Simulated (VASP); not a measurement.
# Sc3B2Sb (P4/mmm) in VASP: single point with PBE

Aim: the single point of Sc3B2Sb with PBE.

Program: VASP 6.6.1. These are calculated values, not measurements. Logs are shortened: lines on timing, memory, paths and dates and some standing lists are left out, and cuts for length are marked.

## (1) The cell of the first run

Symmetry: P4/mmm, No. 123, tetragonal system. The conventional cell has a = 5.231 Å, b = 5.231 Å, c = 5.926 Å, α = 90.00°, β = 90.00°, γ = 90.00°. Within 3.5 Å of Sc (site symmetry mmm) lie 2 Sb at 2.62 Å and 4 B at 3.42 Å. Within 5.0 Å of Sc (site symmetry 4/mmm) lie 8 B at 3.78 Å and 8 Sc at 3.95 Å and 8 Sb at 4.74 Å. B (site symmetry 4mm) has 1 B at 1.53 Å within 2.0 Å. Within 2.9 Å of Sb (site symmetry 4/mmm) lie 2 B at 2.20 Å and 4 Sc at 2.62 Å.

## (2) Single point, PBE, collinear spin

Input file INCAR:

```
PREC = Accurate ; ENCUT = 520
EDIFF = 1E-6 ; ISMEAR = 0
SIGMA = 0.1 ; LREAL = F
LASPH = T ; NELM = 150
ALGO = Normal ; ISIF = 2
LWAVE = F ; LCHARG = T
ISPIN = 2 ; MAGMOM = 0.26 0.26 0.91 0 0 0
LORBIT = 11 ; LMAXMIX = 4
GGA = PE ; LELF = T
LVHAR = T ; NBANDS = 35
```

Input file KPOINTS:

```
Automatic mesh
0
Gamma
  8 8 6
```

Input file POSCAR:

```
Sc3B2Sb
1.0
    5.2308647729      0.0000000000      0.0000000000
    0.0000000000      5.2308647729      0.0000000000
    0.0000000000      0.0000000000      5.9255857849
Sc B Sb
3 2 1
Direct
    0.0000000000      0.5000000000      0.0000000000
    0.5000000000      0.0000000000      0.0000000000
    0.0000000000      0.0000000000      0.5000000000
    0.5000000000      0.5000000000      0.6290949669
    0.5000000000      0.5000000000      0.3709050331
    0.5000000000      0.5000000000      0.0000000000
```

Potentials or basis: VASP PAW PBE potentials, release 64 (Sc_sv, B, Sb).

The run is started by

```console
> cat potpaw_PBE.64/Sc_sv/POTCAR potpaw_PBE.64/B/POTCAR potpaw_PBE.64/Sb/POTCAR > POTCAR
> mpirun -np 1 vasp_std > vasp.out
```

OUTCAR:

```text
PREC = Accurate
   ENCUT = 520
   EDIFF = 1E-6
   ISMEAR = 0
   LREAL = F
   LASPH = T
   NELM = 150
   ISIF = 2
   ISPIN = 2
   LORBIT = 11
   GGA = PE

 ion  position               nearest neighbor table
   1  0.000  0.500  0.000-   6 2.62   6 2.62
   2  0.500  0.000  0.000-   6 2.62   6 2.62
   3  0.000  0.000  0.500-
   4  0.500  0.500  0.629-   5 1.53   6 2.20
   5  0.500  0.500  0.371-   4 1.53   6 2.20
   6  0.500  0.500  0.000-   4 2.20   5 2.20   1 2.62   2 2.62   2 2.62   1 2.62

  LATTYP: Found a simple tetragonal cell.
 ALAT       =     5.2308647729
 C/A-ratio  =     1.1328118853

  Lattice vectors:

 A1 = (   5.2308647729,   0.0000000000,   0.0000000000)
 A2 = (   0.0000000000,   5.2308647729,   0.0000000000)
 A3 = (   0.0000000000,   0.0000000000,   5.9255857849)

Analysis of symmetry for initial positions (statically):
=====================================================================
 Subroutine PRICEL returns:
 Original cell was already a primitive cell.

 Routine SETGRP: Setting up the symmetry group for a
 simple tetragonal supercell.

 Subroutine GETGRP returns: Found 16 space group operations
 (whereof 16 operations were pure point group operations)
 out of a pool of 16 trial point group operations.

The static configuration has the point symmetry D_4h.

Analysis of symmetry for dynamics (positions and initial velocities):
=====================================================================
 Subroutine PRICEL returns:
 Original cell was already a primitive cell.

 Routine SETGRP: Setting up the symmetry group for a
 simple tetragonal supercell.

 Subroutine GETGRP returns: Found 16 space group operations
 (whereof 16 operations were pure point group operations)
 out of a pool of 16 trial point group operations.

The dynamic configuration has the point symmetry D_4h.

Analysis of structural, dynamic, and magnetic symmetry:
=====================================================================
 Subroutine PRICEL returns:
 Original cell was already a primitive cell.

 Routine SETGRP: Setting up the symmetry group for a
 simple tetragonal supercell.

 Subroutine GETGRP returns: Found 16 space group operations
 (whereof 16 operations were pure point group operations)
 out of a pool of 16 trial point group operations.

The overall configuration has the point symmetry D_4h.

 Subroutine INISYM returns: Found 16 space group operations
 (whereof 16 operations are pure point group operations),
 and found     1 'primitive' translations
[... 137 lines left out ...]
  volume of cell :      162.14
 maximum number of plane-waves:      4400
 NGX is ok and might be reduce to    40

 number of electron      43.9999998 magnetization       2.2319836

 Free energy of the ion-electron system (eV)
  ---------------------------------------------------
  ext. energy  EPLUGINS =         0.00000000
  ---------------------------------------------------
  free energy    TOTEN  =       -29.32762284 eV

  energy without entropy =      -29.30300519  energy(sigma->0) =      -29.31531401

 E-fermi :   2.9919     XC(G=0):  -8.6180

 val. band max:        2.9890035632   @ k =   0.5000   0.0000   0.1667
 cond. band min:       2.9945305698   @ k =   0.1250   0.1250   0.5000
 fundamental gap:      0.0055270066
 Fermi energy:         2.9918698352

 spin component 1

 k-point     1 :       0.0000    0.0000    0.0000
  band No.  band energies     occupation
      1     -48.2473      1.00000
      2     -47.1777      1.00000
      3     -47.1674      1.00000
      4     -26.8936      1.00000
      5     -26.8936      1.00000
      6     -26.7167      1.00000
[... 877 lines left out ...]
     33       4.6010      0.00000
     34       4.6561      0.00000

 [... further k-points ...]

 spin component 2

 k-point     1 :       0.0000    0.0000    0.0000
  band No.  band energies     occupation
      1     -47.6313      1.00000
      2     -46.9217      1.00000
      3     -46.9114      1.00000
      4     -26.3198      1.00000
      5     -26.3198      1.00000
      6     -25.9854      1.00000
[... 877 lines left out ...]
     33       4.9004      0.00000
     34       5.2224      0.00000

 [... further k-points ...]

 [bands above 34 left out]

------------------------ aborting loop because EDIFF is reached ----------------------------------------

  FORCE on cell =-STRESS in cart. coord.  units (eV):
  Direction    XX          YY          ZZ          XY          YZ          ZX
  --------------------------------------------------------------------------------------
  -------------------------------------------------------------------------------------
  Total        0.0510917      0.0510917      0.3073202      0.0000000      0.0000000      0.0000000
  in kB        0.5048735      0.5048735      3.0368507      0.0000000      0.0000000      0.0000000
  external PRESSURE =       1.3488659 kB  Pullay stress =       0.0000000 kB

 VOLUME and BASIS-vectors are now :
 -----------------------------------------------------------------------------
  energy-cutoff  :      520.00
  volume of cell :      162.14
      direct lattice vectors                 reciprocal lattice vectors
     5.230864773  0.000000000  0.000000000     0.191172979  0.000000000  0.000000000
     0.000000000  5.230864773  0.000000000     0.000000000  0.191172979  0.000000000
     0.000000000  0.000000000  5.925585785     0.000000000  0.000000000  0.168759687

 POSITION                                       TOTAL-FORCE (eV/Angst)
 -----------------------------------------------------------------------------------
      0.00000      2.61543      0.00000        -0.000000     -0.000000      0.000000
      2.61543      0.00000      0.00000        -0.000000     -0.000000      0.000000
      0.00000      0.00000      2.96279        -0.000000     -0.000000      0.000000
      2.61543      2.61543      3.72776         0.000000      0.000000     -0.072941
      2.61543      2.61543      2.19783        -0.000000      0.000000      0.072941
      2.61543      2.61543      0.00000        -0.000000     -0.000000      0.000000
 -----------------------------------------------------------------------------------
    total drift:                               -0.000000      0.000000     -0.000000

  FREE ENERGIE OF THE ION-ELECTRON SYSTEM (eV)
  ---------------------------------------------------
  free  energy   TOTEN  =       -29.3276228432 eV

  energy  without entropy=      -29.3030051853  energy(sigma->0) =      -29.31531401

 total charge

# of ion       s       p       d       tot
------------------------------------------
    1        2.182   6.096   1.128   9.406
    2        2.182   6.096   1.128   9.406
    3        2.179   6.001   0.903   9.083
    4        0.751   0.999   0.000   1.751
    5        0.751   0.999   0.000   1.751
    6        1.118   1.562   0.107   2.786
--------------------------------------------------
tot          9.163  21.754   3.265  34.182

 magnetization (x)

# of ion       s       p       d       tot
------------------------------------------
    1        0.008   0.014   0.294   0.316
    2        0.008   0.014   0.294   0.316
    3        0.034   0.022   0.651   0.707
    4       -0.013  -0.026   0.000  -0.038
    5       -0.013  -0.026   0.000  -0.038
    6       -0.007  -0.006   0.007  -0.005
--------------------------------------------------
tot          0.018  -0.007   1.246   1.257
```

stdout:

```text
POSCAR found type information on POSCAR ScB Sb
 POSCAR found :  3 types and       6 ions
 scaLAPACK will be used
 LDA part: xc-table for (Slater+PW92), standard interpolation
 POSCAR, INCAR and KPOINTS ok, starting setup
 FFT: planning ... GRIDC
 FFT: planning ... GRID_SOFT
 FFT: planning ... GRID
 WAVECAR not read
 entering main loop
```

Wall time 21 min (1 thread of Oxide Virtual Turin-like, shared host); peak memory 0.63 GiB.

What came out:

```yaml
Free_energy: -29.3276 eV
Pressure: 0.1 GPa
Largest_force: 0.073 eV/Å
Net_moment: 2.23 μB per cell
Site_moments: Sc +0.32, +0.71 (each value once); B -0.04; Sb -0.01 μB
Valence_electrons_inside_the_program's_atomic_spheres: Sc 9.41, 9.08 (each value once); B 1.75; Sb 2.79
```

Forces on the atoms (eV/Å):
```
Sc   0.000  0.000  0.000
Sc   0.000  0.000  0.000
Sc   0.000  0.000  0.000
B    0.000  0.000 -0.073
B    0.000  0.000  0.073
Sb   0.000  0.000  0.000
```

Caveat: spin-orbit coupling is left out, which moves the levels of the heavy elements.
